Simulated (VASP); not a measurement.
# Al2O3 (R-3c) in VASP: a series of runs

Runs on Al2O3. Level: PBE. Tasks: single point, relaxation of shape and atoms at fixed volume.

Program: VASP 6.6.1. These are calculated values, not measurements. Logs are shortened: lines on timing, memory, paths and dates and some standing lists are left out, and cuts for length are marked.

### Step 1. The cell of the first run

Symmetry: R-3c, No. 167, trigonal system. Conventional cell: a = 4.763 Å, b = 4.763 Å, c = 12.983 Å, α = 90.00°, β = 90.00°, γ = 120.00°. Within 2.5 Å of Al (site symmetry 3) lie 6 O at 1.86 to 1.97 Å. O (site symmetry 2) has 4 Al at 1.86 to 1.97 Å and 12 O at 2.53 to 2.87 Å within 2.9 Å.

### Step 2. Single point, PBE

Input file INCAR:

```
SYSTEM = Al2O3
PREC = Accurate ; ENCUT = 600
EDIFF = 1E-6 ; ISMEAR = 0
SIGMA = 0.01 ; LREAL = .FALSE.
LASPH = .TRUE. ; NELM = 120
ALGO = Normal ; ISIF = 2
LWAVE = .FALSE. ; LCHARG = .FALSE.
GGA = PE ; NBANDS = 35
GGA_COMPAT = .FALSE.
```

Input file KPOINTS:

```
Automatic mesh
0
G
  5 5 5
  0 0 0
```

Input file POSCAR:

```
Al2O3
1.0
    2.3814034335      1.3749039134      4.3276718026
   -2.3814034335      1.3749039134      4.3276718026
    0.0000000000     -2.7498078267      4.3276718026
Al O
4 6
Direct
    0.3521578681      0.3521578681      0.3521578681
    0.1478421319      0.1478421319      0.1478421319
    0.6478421319      0.6478421319      0.6478421319
    0.8521578681      0.8521578681      0.8521578681
    0.5564664061      0.9435335939      0.2500000000
    0.2500000000      0.5564664061      0.9435335939
    0.9435335939      0.2500000000      0.5564664061
    0.4435335939      0.0564664061      0.7500000000
    0.7500000000      0.4435335939      0.0564664061
    0.0564664061      0.7500000000      0.4435335939
```

Potentials or basis: VASP PAW PBE potentials, release 64 (Al, O).

The run is started by

```
> cat potpaw_PBE.64/Al/POTCAR potpaw_PBE.64/O/POTCAR > POTCAR
> mpirun -np 1 vasp_std > vasp.out
```

OUTCAR:

```text
SYSTEM = Al2O3
   PREC = Accurate
   ENCUT = 600
   EDIFF = 1E-6
   ISMEAR = 0
   LREAL = .FALSE.
   LASPH = .TRUE.
   NELM = 120
   ISIF = 2
   GGA = PE

 ion  position               nearest neighbor table
   1  0.352  0.352  0.352-   8 1.86   9 1.86  10 1.86   6 1.97   7 1.97   5 1.97   2 2.65   3 2.79
                             3 2.79   3 2.79   2 3.22   2 3.22   2 3.22
   2  0.148  0.148  0.148-   8 1.86  10 1.86   9 1.86   7 1.97   6 1.97   5 1.97   1 2.65   4 2.79
                             4 2.79   4 2.79   1 3.22   1 3.22   1 3.22
   3  0.648  0.648  0.648-   5 1.86   6 1.86   7 1.86   9 1.97  10 1.97   8 1.97   4 2.65   1 2.79
                             1 2.79   1 2.79   4 3.22   4 3.22   4 3.22
   4  0.852  0.852  0.852-   5 1.86   7 1.86   6 1.86  10 1.97   9 1.97   8 1.97   3 2.65   2 2.79
                             2 2.79   2 2.79   3 3.22   3 3.22   3 3.22
   5  0.556  0.944  0.250-   3 1.86   4 1.86   1 1.97   2 1.97
   6  0.250  0.556  0.944-   3 1.86   4 1.86   1 1.97   2 1.97
   7  0.944  0.250  0.556-   4 1.86   3 1.86   2 1.97   1 1.97
   8  0.444  0.056  0.750-   1 1.86   2 1.86   3 1.97   4 1.97
   9  0.750  0.444  0.056-   1 1.86   2 1.86   3 1.97   4 1.97
  10  0.056  0.750  0.444-   2 1.86   1 1.86   4 1.97   3 1.97

  LATTYP: Found a trigonal (rhomboedric) cell.
 ALAT       =     5.1273956659
 COS(alpha) =     0.5685780051

  Lattice vectors:

 A1 = (   2.3814034335,   1.3749039134,   4.3276718026)
 A2 = (  -2.3814034335,   1.3749039134,   4.3276718026)
 A3 = (   0.0000000000,  -2.7498078267,   4.3276718026)

Analysis of symmetry for initial positions (statically):
=====================================================================
 Subroutine PRICEL returns:
 Original cell was already a primitive cell.

 Routine SETGRP: Setting up the symmetry group for a
 trigonal (rhombohedral) supercell.

 Subroutine GETGRP returns: Found 12 space group operations
 (whereof  6 operations were pure point group operations)
 out of a pool of 12 trial point group operations.

The static configuration has the point symmetry S_6 .
 The point group associated with its full space group is D_3d.

Analysis of symmetry for dynamics (positions and initial velocities):
=====================================================================
 Subroutine PRICEL returns:
 Original cell was already a primitive cell.

 Routine SETGRP: Setting up the symmetry group for a
 trigonal (rhombohedral) supercell.

 Subroutine GETGRP returns: Found 12 space group operations
 (whereof  6 operations were pure point group operations)
 out of a pool of 12 trial point group operations.

The dynamic configuration has the point symmetry S_6 .
 The point group associated with its full space group is D_3d.

 Subroutine INISYM returns: Found 12 space group operations
 (whereof  6 operations are pure point group operations),
 and found     1 'primitive' translations

----------------------------------------------------------------------------------------

                                     Primitive cell

  volume of cell :      85.0180

  direct lattice vectors                    reciprocal lattice vectors
     2.381403434  1.374903913  4.327671803     0.209960225  0.121220592  0.077023709
    -2.381403434  1.374903913  4.327671803    -0.209960225  0.121220592  0.077023709
     0.000000000 -2.749807827  4.327671803     0.000000000 -0.242441185  0.077023709

  length of vectors
     5.127395666  5.127395666  5.127395666     0.254382349  0.254382349  0.254382349

  position of ions in fractional coordinates (direct lattice)
     0.352157868  0.352157868  0.352157868
     0.147842132  0.147842132  0.147842132
     0.647842132  0.647842132  0.647842132
     0.852157868  0.852157868  0.852157868
     0.556466406  0.943533594  0.250000000
     0.250000000  0.556466406  0.943533594
     0.943533594  0.250000000  0.556466406
     0.443533594  0.056466406  0.750000000
     0.750000000  0.443533594  0.056466406
     0.056466406  0.750000000  0.443533594

  ion indices of the primitive-cell ions
   primitive index   ion index
                 1           1
                 2           2
                 3           3
                 4           4
                 5           5
                 6           6
                 7           7
                 8           8
                 9           9
                10          10

----------------------------------------------------------------------------------------

 KPOINTS: Automatic mesh

Automatic generation of k-mesh.
 Grid dimensions read from file:
 generate k-points for:    5    5    5

 Generating k-lattice:

  Cartesian coordinates                     Fractional coordinates (reciprocal lattice)
     0.041992045  0.024244118  0.015404742     0.200000000  0.000000000  0.000000000
    -0.041992045  0.024244118  0.015404742     0.000000000  0.200000000  0.000000000
     0.000000000 -0.048488237  0.015404742     0.000000000  0.000000000  0.200000000

  Length of vectors
     0.050876470  0.050876470  0.050876470

  Shift w.r.t. Gamma in fractional coordinates (k-lattice)
     0.000000000  0.000000000  0.000000000

 Subroutine IBZKPT returns following result:
 ===========================================

 Found     19 irreducible k-points:

 Following reciprocal coordinates:
            Coordinates               Weight
  0.000000  0.000000  0.000000      1.000000
  0.200000  0.000000  0.000000      6.000000
  0.400000  0.000000 -0.000000      6.000000
  0.200000  0.200000  0.000000      6.000000
  0.400000  0.200000  0.000000     12.000000
 -0.400000  0.200000  0.000000     12.000000
[... 11 lines left out ...]
  0.400000  0.400000  0.400000      2.000000
 -0.400000  0.400000  0.400000      6.000000
   k-points           NKPTS =     19   k-points in BZ     NKDIM =     19   number of bands    NBANDS=     35
   number of dos      NEDOS =    301   number of ions     NIONS =     10
   total plane-waves  NPLWV =  74088
   dimension x,y,z NGX =    42 NGY =   42 NGZ =   42
   dimension x,y,z NGXF=    84 NGYF=   84 NGZF=   84
   ions per type =               4   6
   NGX,Y,Z   is equivalent  to a cutoff of  13.62, 13.62, 13.62 a.u.
   NGXF,Y,Z  is equivalent  to a cutoff of  27.24, 27.24, 27.24 a.u.
 SYSTEM =  Al2O3
   PREC   = accura    normal or accurate (medium, high low for compatibility)
   ISTART =      0    job   : 0-new  1-cont  2-samecut
   ICHARG =      2    charge: 1-file 2-atom 10-const
   ISPIN  =      1    spin polarized calculation?
   LNONCOLLINEAR =      F non collinear calculations
   LSORBIT =      F    spin-orbit coupling
   LASPH  =      T    aspherical Exc in radial PAW
   ENCUT  =  600.0 eV  44.10 Ry    6.64 a.u.  10.24 10.24 10.24*2*pi/ulx,y,z
   NELM   =    120;   NELMIN=  2; NELMDL= -5     # of ELM steps
   EDIFF  = 0.1E-05   stopping-criterion for ELM
   LREAL  =      F    real-space projection
[... 7 lines left out ...]
   TEBEG  =    0.0;   TEEND  =   0.0 temperature during run
   PSTRESS=    0.0 pullay stress
   NELECT =      48.0000    total number of electrons
   NUPDOWN=      -1.0000    fix difference up-down
   EMIN   =  10.00;   EMAX   =-10.00  energy-range for DOS
   EFERMI =   0.00;   METHOD = LEGACY
   ISMEAR =     0;   SIGMA  =   0.01  broadening in eV -4-tet -1-fermi 0-gaus
   EFERMI_NEDOS =   21; number of points for ismear=-14 and -15
   IALGO  =     38    algorithm
   IMIX   =      4    mixing-type and parameters
     AMIX     =   0.40;   BMIX     =  1.00
     AMIX_MAG =   1.60;   BMIX_MAG =  1.00
  volume/ion in A,a.u.               =       8.50        57.37
  Fermi-wavevector in a.u.,A,eV,Ry     =   1.353064  2.556920 24.909297  1.830782
  Thomas-Fermi vector in A             =   2.480350
   LORBIT       =      0    0 simple, 1 ext, 2 COOP (PROOUT), +10 PAW based schemes
   GGA     = PE    functional components
   LHFCALC =     F    Hartree Fock is set to
   AEXX    =    0.0000 exact exchange contribution
   IVDW    =     0    specifies the selected vdW correction
   LEPSILON=     F    determine dielectric tensor
   LRPA    =     F    only Hartree local field effects (RPA)
 non-spin polarized calculation
 Gauss-broadening in eV      SIGMA  =   0.01
  energy-cutoff  :      600.00
  volume of cell :       85.02
 maximum number of plane-waves:      2865
 NGX is ok and might be reduce to    42

 number of electron      48.0000003 magnetization

 Free energy of the ion-electron system (eV)
  ---------------------------------------------------
  ext. energy  EPLUGINS =         0.00000000
  ---------------------------------------------------
  free energy    TOTEN  =       -74.77352142 eV

  energy without entropy =      -74.77352142  energy(sigma->0) =      -74.77352142

 E-fermi :   6.2228     XC(G=0): -11.6853

 val. band max:        6.1450879506   @ k =   0.0000   0.0000   0.0000
 cond. band min:      12.3542514875   @ k =   0.0000   0.0000   0.0000
 fundamental gap:      6.2091635369
 Fermi energy:         6.2228167770

 k-point     1 :       0.0000    0.0000    0.0000
  band No.  band energies     occupation
      1     -13.1051      2.00000
      2     -10.7655      2.00000
      3     -10.4937      2.00000
      4     -10.4937      2.00000
      5     -10.1768      2.00000
      6     -10.1768      2.00000
[... 27 lines left out ...]
     34      19.6902      0.00000
     35      20.7688      0.00000

 k-point     2 :       0.2000    0.0000    0.0000
  band No.  band energies     occupation
      1     -12.8997      2.00000
      2     -10.9029      2.00000
      3     -10.5779      2.00000
      4     -10.5302      2.00000
      5     -10.2710      2.00000
      6     -10.1932      2.00000
[... 27 lines left out ...]
     34      19.0677      0.00000
     35      20.3612      0.00000

 k-point     3 :       0.4000    0.0000   -0.0000
  band No.  band energies     occupation
      1     -12.3311      2.00000
      2     -11.5591      2.00000
      3     -10.5435      2.00000
      4     -10.4648      2.00000
      5     -10.4438      2.00000
      6     -10.2948      2.00000
[... 27 lines left out ...]
     34      19.3265      0.00000
     35      19.4868      0.00000

 k-point     4 :       0.2000    0.2000    0.0000
  band No.  band energies     occupation
      1     -12.8444      2.00000
      2     -10.8771      2.00000
      3     -10.6496      2.00000
      4     -10.5299      2.00000
      5     -10.3745      2.00000
      6     -10.1563      2.00000
[... 27 lines left out ...]
     34      19.4739      0.00000
     35      20.1376      0.00000

 k-point     5 :       0.4000    0.2000    0.0000
  band No.  band energies     occupation
      1     -12.4150      2.00000
      2     -11.2353      2.00000
      3     -10.7020      2.00000
      4     -10.6294      2.00000
      5     -10.5395      2.00000
      6     -10.1494      2.00000
[... 448 lines left out ...]
 k-point    17 :      -0.4000   -0.4000    0.2000
  band No.  band energies     occupation
      1     -11.8425      2.00000
      2     -11.4702      2.00000
      3     -11.2031      2.00000
      4     -10.8069      2.00000
      5     -10.3770      2.00000
      6     -10.1513      2.00000
[... 27 lines left out ...]
     34      19.4486      0.00000
     35      19.7558      0.00000

 k-point    18 :       0.4000    0.4000    0.4000
  band No.  band energies     occupation
      1     -12.4393      2.00000
      2     -11.7396      2.00000
      3     -10.4022      2.00000
      4     -10.4022      2.00000
      5     -10.3040      2.00000
      6     -10.3040      2.00000
[... 27 lines left out ...]
     34      18.9689      0.00000
     35      20.4513      0.00000

 k-point    19 :      -0.4000    0.4000    0.4000
  band No.  band energies     occupation
      1     -12.0694      2.00000
      2     -11.8580      2.00000
      3     -10.7685      2.00000
      4     -10.5915      2.00000
      5     -10.2482      2.00000
      6     -10.1810      2.00000
[... 27 lines left out ...]
     34      19.3321      0.00000
     35      20.3090      0.00000

------------------------ aborting loop because EDIFF is reached ----------------------------------------

  FORCE on cell =-STRESS in cart. coord.  units (eV):
  Direction    XX          YY          ZZ          XY          YZ          ZX
  --------------------------------------------------------------------------------------
  -------------------------------------------------------------------------------------
  Total        3.6457875      3.6457875      3.6116545      0.0000000      0.0000000      0.0000000
  in kB       68.7054276     68.7054276     68.0621845      0.0000000      0.0000000      0.0000000
  external PRESSURE =      68.4910133 kB  Pullay stress =       0.0000000 kB

 VOLUME and BASIS-vectors are now :
 -----------------------------------------------------------------------------
  energy-cutoff  :      600.00
  volume of cell :       85.02
      direct lattice vectors                 reciprocal lattice vectors
     2.381403434  1.374903913  4.327671803     0.209960225  0.121220592  0.077023709
    -2.381403434  1.374903913  4.327671803    -0.209960225  0.121220592  0.077023709
     0.000000000 -2.749807827  4.327671803     0.000000000 -0.242441185  0.077023709

 POSITION                                       TOTAL-FORCE (eV/Angst)
 -----------------------------------------------------------------------------------
      0.00000      0.00000      4.57207        -0.000000     -0.000000     -0.012179
      0.00000      0.00000      1.91944        -0.000000      0.000000      0.012179
      0.00000      0.00000      8.41094        -0.000000      0.000000      0.012179
      0.00000      0.00000     11.06358        -0.000000     -0.000000     -0.012179
     -0.92176      1.37490      7.57343        -0.006389     -0.000000     -0.000000
     -0.72982     -1.48572      7.57343         0.003195     -0.005533      0.000000
      1.65158      0.11082      7.57343         0.003195      0.005533      0.000000
      0.92176     -1.37490      5.40959         0.006389     -0.000000     -0.000000
      0.72982      1.48572      5.40959        -0.003195      0.005533      0.000000
     -1.65158     -0.11082      5.40959        -0.003195     -0.005533      0.000000
 -----------------------------------------------------------------------------------
    total drift:                               -0.000000      0.000000     -0.000000

  FREE ENERGIE OF THE ION-ELECTRON SYSTEM (eV)
  ---------------------------------------------------
  free  energy   TOTEN  =       -74.7735214188 eV

  energy  without entropy=      -74.7735214188  energy(sigma->0) =      -74.77352142
```

Wall time 62 s (1 thread of Intel Xeon 8481C, shared host); peak memory 0.26 GiB.

Results:

| Property | Result |
| --- | --- |
| Free energy | -74.7735 eV |
| Pressure | 6.8 GPa |
| Largest force | 0.012 eV/Å |
| Band gap on the k mesh | 6.21 eV |

Forces on the atoms (eV/Å):
```
Al   0.000  0.000 -0.012
Al   0.000  0.000  0.012
Al   0.000  0.000  0.012
Al   0.000  0.000 -0.012
O   -0.006  0.000  0.000
O    0.003 -0.006  0.000
O    0.003  0.006  0.000
O    0.006  0.000  0.000
O   -0.003  0.006  0.000
O   -0.003 -0.006  0.000
```

Caveat: the cell stands under pressure. PBE gaps usually lie below the measured ones, often by a third to a half.

[end of part 1 of 2]
